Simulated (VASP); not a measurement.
# Zn12HS11 (a cell with a defect) in VASP: electric field gradients with PBE

Aim: the electric field gradients of Zn12HS11 (a cell with a defect) with PBE.

Everything below comes from runs of VASP 6.6.1. Logs are shortened: lines on timing, memory, paths and dates and some standing lists are left out, and cuts for length are marked.

## Step 1: The cell of the first run

The cell holds a defect, 24 atoms: a = 6.621 Å, b = 6.621 Å, c = 12.520 Å, α = 90.00°, β = 90.00°, γ = 120.00°.

## Step 2: Electric field gradients, PBE

The input, INCAR:

```
SYSTEM = Zn12HS11
PREC = Accurate
ENCUT = 520
EDIFF = 1E-8
ISMEAR = -1
SIGMA = 0.01
LREAL = Auto
LASPH = .TRUE.
NELM = 60
ALGO = Normal
ISIF = 2
LWAVE = .FALSE.
LCHARG = .FALSE.
GGA = PE
LEFG = .TRUE.
NELECT = 210.0
NBANDS = 124
LUSENCCL = .FALSE.
```

The input, KPOINTS:

```
regular mesh
0
G
  3 3 2
  0 0 0
```

The input, POSCAR:

```
Zn12HS11
1.0
    5.7340500000      3.3105553110      0.0000000000
   -5.7340500000      3.3105553110      0.0000000000
    0.0000000000      0.0000000000     12.5200000000
Zn H S
12 1 11
Direct
    0.0000000000      0.0000000000      0.0000000000
    0.3333333333      0.6666666667      0.0000000000
    0.6666666667      0.3333333333      0.0000000000
    0.0000000000      0.0000000000      0.5000000000
    0.3333333333      0.6666666667      0.5000000000
    0.6666666667      0.3333333333      0.5000000000
    0.3333333333      0.3333333334      0.2500000000
    0.6666666667      0.0000000000      0.2500000000
    0.0000000000      0.6666666667      0.2500000000
    0.3333333333      1.0000000000      0.7500000000
    0.6666666667      0.6666666666      0.7500000000
    0.0000000000      0.3333333333      0.7500000000
    0.0000000000      0.0000000000      0.1875000000
    0.3333333333      0.6666666667      0.1875000000
    0.6666666667      0.3333333333      0.1875000000
    0.0000000000      0.0000000000      0.6875000000
    0.3333333333      0.6666666667      0.6875000000
    0.6666666667      0.3333333333      0.6875000000
    0.3333333333      0.3333333334      0.4375000000
    0.6666666667      0.0000000000      0.4375000000
    0.0000000000      0.6666666667      0.4375000000
    0.3333333333      1.0000000000      0.9375000000
    0.6666666667      0.6666666666      0.9375000000
    0.0000000000      0.3333333333      0.9375000000
```

Potentials or basis: VASP PAW PBE potentials, release 64 (Zn, H, S).

Run with:

```sh
$ cat potpaw_PBE.64/Zn/POTCAR potpaw_PBE.64/H/POTCAR potpaw_PBE.64/S/POTCAR > POTCAR
$ mpirun -np 1 vasp_std > vasp.out
```

OUTCAR:

```text
SYSTEM = Zn12HS11
   PREC = Accurate
   ENCUT = 520
   EDIFF = 1E-8
   ISMEAR = -1
   LREAL = Auto
   LASPH = .TRUE.
   NELM = 60
   ISIF = 2
   GGA = PE
   NELECT = 210.0

 ion  position               nearest neighbor table
   1  0.000  0.000  0.000-  22 2.34  24 2.34  23 2.34
   2  0.333  0.667  0.000-  22 2.34  24 2.34  23 2.34  14 2.35
   3  0.667  0.333  0.000-  24 2.34  23 2.34  22 2.34  15 2.35
   4  0.000  0.000  0.500-  20 2.34  21 2.34  19 2.34  16 2.35
   5  0.333  0.667  0.500-  21 2.34  19 2.34  20 2.34  17 2.35
   6  0.667  0.333  0.500-  20 2.34  21 2.34  19 2.34  18 2.35
   7  0.333  0.333  0.250-  14 2.34  15 2.34  19 2.35
   8  0.667  0.000  0.250-  15 2.34  14 2.34  20 2.35
   9  0.000  0.667  0.250-  14 2.34  15 2.34  21 2.35
  10  0.333  0.000  0.750-  16 2.34  17 2.34  18 2.34  22 2.35
  11  0.667  0.667  0.750-  18 2.34  16 2.34  17 2.34  23 2.35
  12  0.000  0.333  0.750-  16 2.34  18 2.34  17 2.34  24 2.35
  13  0.000  0.000  0.188-
  14  0.333  0.667  0.188-   9 2.34   7 2.34   8 2.34   2 2.35
  15  0.667  0.333  0.188-   8 2.34   9 2.34   7 2.34   3 2.35
  16  0.000  0.000  0.688-  10 2.34  12 2.34  11 2.34   4 2.35
  17  0.333  0.667  0.688-  10 2.34  12 2.34  11 2.34   5 2.35
  18  0.667  0.333  0.688-  12 2.34  11 2.34  10 2.34   6 2.35
  19  0.333  0.333  0.438-   5 2.34   4 2.34   6 2.34   7 2.35
  20  0.667  0.000  0.438-   4 2.34   6 2.34   5 2.34   8 2.35
  21  0.000  0.667  0.438-   4 2.34   5 2.34   6 2.34   9 2.35
  22  0.333  0.000  0.938-   1 2.34   2 2.34   3 2.34  10 2.35
  23  0.667  0.667  0.938-   3 2.34   1 2.34   2 2.34  11 2.35
  24  0.000  0.333  0.938-   1 2.34   3 2.34   2 2.34  12 2.35

  LATTYP: Found a hexagonal cell.
 ALAT       =     6.6211106221
 C/A-ratio  =     1.8909214352

  Lattice vectors:

 A1 = (   5.7340500000,   3.3105553110,   0.0000000000)
 A2 = (  -5.7340500000,   3.3105553110,   0.0000000000)
 A3 = (   0.0000000000,   0.0000000000,  12.5200000000)

Analysis of symmetry for initial positions (statically):
=====================================================================
 Subroutine PRICEL returns:
 Original cell was already a primitive cell.

 Routine SETGRP: Setting up the symmetry group for a
 hexagonal supercell.

[... 919 lines left out ...]
------------------------ aborting loop because EDIFF is reached ----------------------------------------

  FORCE on cell =-STRESS in cart. coord.  units (eV):
  Direction    XX          YY          ZZ          XY          YZ          ZX
  --------------------------------------------------------------------------------------
  -------------------------------------------------------------------------------------
  Total       -6.7340954     -6.7340954     -8.0067493      0.0000000      0.0000000      0.0000000
  in kB      -22.6982930    -22.6982930    -26.9879668      0.0000000      0.0000000      0.0000000
  external PRESSURE =     -24.1281842 kB  Pullay stress =       0.0000000 kB

 VOLUME and BASIS-vectors are now :
 -----------------------------------------------------------------------------
  energy-cutoff  :      520.00
  volume of cell :      475.33
      direct lattice vectors                 reciprocal lattice vectors
     5.734050000  3.310555311  0.000000000     0.087198403  0.151032064 -0.000000000
    -5.734050000  3.310555311  0.000000000    -0.087198403  0.151032064  0.000000000
     0.000000000  0.000000000 12.520000000     0.000000000 -0.000000000  0.079872204

 POSITION                                       TOTAL-FORCE (eV/Angst)
 -----------------------------------------------------------------------------------
      0.00000      0.00000      0.00000        -0.000000     -0.000000     -0.336966
     -1.91135      3.31056      0.00000         0.000000     -0.000000     -0.257951
      1.91135      3.31056      0.00000        -0.000000     -0.000000     -0.257951
      0.00000      0.00000      6.26000        -0.000000     -0.000000      0.245773
     -1.91135      3.31056      6.26000         0.000000     -0.000000      0.154628
      1.91135      3.31056      6.26000        -0.000000     -0.000000      0.154628
[... 16 lines left out ...]
      0.00000      4.41407     11.73750         0.000000      0.130446      0.505823
     -1.91135      1.10352     11.73750         0.112969     -0.065223      0.505823
 -----------------------------------------------------------------------------------
    total drift:                               -0.000000     -0.000018      0.002156

  FREE ENERGIE OF THE ION-ELECTRON SYSTEM (eV)
  ---------------------------------------------------
  free  energy   TOTEN  =       -80.9477168948 eV

  energy  without entropy=      -80.9477168948  energy(sigma->0) =      -80.94771689

 Electric field gradients (V/A^2)
---------------------------------------------------------------------
 ion       V_xx      V_yy      V_zz      V_xy      V_xz      V_yz
---------------------------------------------------------------------
   1     -44.793   -44.809    89.601    -0.000    -0.000    -0.000
   2      -4.374    -4.371     8.745    -0.000     0.000    -0.000
   3      -4.374    -4.371     8.745     0.000    -0.000    -0.000
   4       1.324     1.308    -2.632    -0.000     0.000     0.000
   5       1.667     1.671    -3.338     0.000     0.000     0.000
   6       1.667     1.671    -3.338    -0.000    -0.000     0.000
[... 16 lines left out ...]
  23      -9.478     5.502     3.976     0.000    -0.000    16.061
  24       1.757    -5.732     3.975    -6.487    13.910    -8.031
---------------------------------------------------------------------

 Electric field gradients after diagonalization (V/A^2)
 (convention: |V_zz| > |V_xx| > |V_yy|)
----------------------------------------------------------------------
 ion       V_xx      V_yy      V_zz     asymmetry (V_yy - V_xx)/ V_zz
----------------------------------------------------------------------
   1     -44.809   -44.793    89.601       0.000
   2      -4.374    -4.371     8.745       0.000
   3      -4.374    -4.371     8.745       0.000
   4       1.324     1.308    -2.632       0.006
   5       1.671     1.667    -3.338       0.001
   6       1.671     1.667    -3.338       0.001
[... 16 lines left out ...]
  23     -11.341    -9.478    20.819       0.089
  24     -11.341    -9.477    20.819       0.090
----------------------------------------------------------------------

           NMR quadrupolar parameters

 Cq : quadrupolar parameter    Cq=e*Q*V_zz/h
 eta: asymmetry parameters     (V_yy - V_xx)/ V_zz
 Q  : nuclear electric quadrupole moment in mb (millibarn)
----------------------------------------------------------------------
 ion       Cq(MHz)       eta       Q (mb)
----------------------------------------------------------------------
   1       0.217       0.000       1.000
   2       0.021       0.000       1.000
   3       0.021       0.000       1.000
   4      -0.006       0.006       1.000
   5      -0.008       0.001       1.000
   6      -0.008       0.001       1.000
[... 16 lines left out ...]
  23       0.050       0.089       1.000
  24       0.050       0.090       1.000
----------------------------------------------------------------------
```

stdout:

```text
Offloading initialized ...    1 GPUs detected
 POSCAR found type information on POSCAR ZnH S
 POSCAR found :  3 types and      24 ions
 scaLAPACK will be used selectively (only on CPU)
 LDA part: xc-table for (Slater+PW92), standard interpolation
 POSCAR, INCAR and KPOINTS ok, starting setup
 FFT: planning ... GRIDC
 FFT: planning ... GRID_SOFT
 FFT: planning ... GRID
 WAVECAR not read
 entering main loop
 the old and the new charge density differ
 old charge density:   211.00000 new  209.99999
    0.228E+01
ion   1

ion   2

ion   3

ion   4

ion   5

ion   6

ion   7

ion   8
     0.0000468     1.3928204    -0.6010903    -0.7047641    -1.0411189     0.8041453
     0.0000645     1.3928204    -0.6010903    -0.7047641    -1.0411189     0.8041452
     0.0000888     1.3928203    -0.6010903    -0.7047641    -1.0411189     0.8041452
     0.0001223     1.3928202    -0.6010902    -0.7047640    -1.0411188     0.8041451
[... 88 lines left out ...]
ion  23

ion  24
     0.0000369     0.4108470     0.5083294    -0.2143199    -0.8804523    -0.2372026
     0.0000508     0.4108470     0.5083294    -0.2143199    -0.8804523    -0.2372026
     0.0000700     0.4108470     0.5083294    -0.2143198    -0.8804523    -0.2372026
     0.0000964     0.4108470     0.5083294    -0.2143198    -0.8804523    -0.2372026

     0.0000369     6.0005945     7.4620382    -3.2470179   -12.9246292    -3.4644448
     0.0000508     6.0005841     7.4620253    -3.2470123   -12.9246069    -3.4644389
     0.0000700     6.0005670     7.4620039    -3.2470029   -12.9245699    -3.4644289
     0.0000964     6.0005386     7.4619686    -3.2469875   -12.9245087    -3.4644126
```

Wall time 3.4 min (1 × NVIDIA H100 80GB with 1 thread of AMD EPYC 7R13 (Zen 3), shared host); peak memory 1.6 GiB.

Results:

```
Free energy                             : -80.9477 eV
Largest force                           : 0.522 eV/Å
Largest electric field gradient by atom : Zn +89.6, +8.7, -2.6, -3.3, +82.1, +8.6 (each value once); H -0.0; S -36.0, +7.3, +11.1, +30.9, +20.8 (each value once) V/Å²
```

Forces on the atoms (eV/Å):
```
Zn   0.000  0.000 -0.337
Zn   0.000  0.000 -0.258
Zn   0.000  0.000 -0.258
Zn   0.000  0.000  0.246
Zn   0.000  0.000  0.155
Zn   0.000  0.000  0.155
Zn   0.000 -0.032  0.396
Zn   0.028  0.016  0.396
Zn  -0.028  0.016  0.396
Zn  -0.052 -0.030 -0.221
Zn   0.000  0.060 -0.221
Zn   0.052 -0.030 -0.221
H    0.000  0.000  0.058
S    0.000  0.000 -0.209
S    0.000  0.000 -0.209
S    0.000  0.000 -0.048
S    0.000  0.000 -0.037
S    0.000  0.000 -0.037
S    0.000 -0.223 -0.421
S    0.193  0.112 -0.421
S   -0.193  0.112 -0.421
S   -0.113 -0.065  0.506
S    0.000  0.130  0.506
S    0.113 -0.065  0.506
```

Electric field gradients, principal values (V/Å²):
| atom | least | middle | greatest (by size) |
| --- | --- | --- | --- |
| 1 Zn | -44.793 | -44.809 | 89.601 |
| 2 Zn | -4.371 | -4.374 | 8.745 |
| 3 Zn | -4.371 | -4.374 | 8.745 |
| 4 Zn | 1.308 | 1.324 | -2.632 |
| 5 Zn | 1.667 | 1.671 | -3.338 |
| 6 Zn | 1.667 | 1.671 | -3.338 |
| 7 Zn | -36.029 | -46.104 | 82.133 |
| 8 Zn | -36.033 | -46.101 | 82.134 |
| 9 Zn | -36.033 | -46.101 | 82.134 |
| 10 Zn | -3.897 | -4.706 | 8.603 |
| 11 Zn | -3.894 | -4.706 | 8.600 |
| 12 Zn | -3.897 | -4.706 | 8.603 |
| 13 H | 0.021 | 0.024 | -0.045 |
| 14 S | 18.018 | 18.019 | -36.037 |
| 15 S | 18.018 | 18.019 | -36.037 |
| 16 S | -3.630 | -3.632 | 7.262 |
| 17 S | -5.556 | -5.556 | 11.112 |
| 18 S | -5.556 | -5.556 | 11.112 |
| 19 S | -15.420 | -15.436 | 30.856 |
| 20 S | -15.420 | -15.435 | 30.855 |
| 21 S | -15.420 | -15.435 | 30.855 |
| 22 S | -9.477 | -11.341 | 20.819 |
| 23 S | -9.478 | -11.341 | 20.819 |
| 24 S | -9.477 | -11.341 | 20.819 |

Caveat: the cell carries a net charge on a neutralising background, which shifts energy and pressure; the cell is charged against a uniform background, so pressure and absolute levels hang on convention; without QUAD_EFG the Cq values of the log hold for a quadrupole moment of 1 mb, not for the nuclei.
